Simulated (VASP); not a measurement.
A run of VASP 6.6.1 is set up as follows.

INCAR

```
  PREC = Accurate
  ENCUT = 750
  EDIFF = 1E-7
  ISMEAR = 0
  SIGMA = 0.1
  LREAL = F
  LASPH = T
  NELM = 200
  ALGO = Normal
  ISIF = 3
  LWAVE = F
  LCHARG = F
  GGA = PE
  IBRION = 2
  NSW = 100
  EDIFFG = -0.01
  GGA_COMPAT = F
  NELMIN = 4
  LMAXMIX = 6
```

KPOINTS

```
regular mesh
0
Gamma
  12 12 6
```

Contents of POSCAR:

```
Li2Sm
1.0
    5.3630865959      0.0000000000      0.0000000000
   -2.6815432980      4.6445692348      0.0000000000
    0.0000000000      0.0000000000      6.1054516067
Li Sm
4 2
Direct
    0.0000000000      0.0000000000      0.0000000000
    0.0000000000      0.0000000000      0.5000000000
    0.3333333333      0.6666666667      0.2500000000
    0.6666666667      0.3333333333      0.7500000000
    0.3333333333      0.6666666667      0.7500000000
    0.6666666667      0.3333333333      0.2500000000
```

Potentials or basis: VASP PAW PBE potentials, release 64 (Li_sv, Sm_3), 4f in core.

Launch:

```sh
$ cat potpaw_PBE.64/Li_sv/POTCAR potpaw_PBE.64/Sm_3/POTCAR > POTCAR
$ mpirun -np 1 vasp_std > vasp.out
```

**Question.** Estimate the relaxed volume.

**Answer.** 25.39 Å³/atom.

**Question.** Estimate the band gap on the k mesh.

**Answer.** Zero (bands 17 and 18 overlap by 0.72 eV).

**Question.** Estimate the relaxed cell.

**Answer.** a = 5.376 Å, b = 5.376 Å, c = 6.087 Å, α = 90.00°, β = 90.00°, γ = 120.00°.

**Question.** Predict the space group after relaxing (to 0.1 Å).

**Answer.** P6_3/mmc (No. 194).

The path:
| step | energy change (eV) | largest force (eV/Å) | pressure (GPa) | volume (Å³) |
| --- | --- | --- | --- | --- |
| 1 | 0.0000 | 0.0000 | 0.03 | 152.08 |
| 2 | -0.0005 | 0.0000 | 0.00 | 152.20 |
| 3 | -0.0007 | 0.0000 | -0.02 | 152.33 |

Caveat: spin-orbit coupling is left out, which moves the levels of the heavy elements; the 4f electrons are frozen in the core, so they carry no moment and show no levels. Spin polarisation is off, so any magnetic state and its effect on volume and gap are missing.

Timing: the PBE cell relaxation behind this (6 atoms in its input) took 9.3 min (wall time) on one MPI rank of Intel Xeon Platinum 8375C (Ice Lake). The host was shared, so the time is rough.
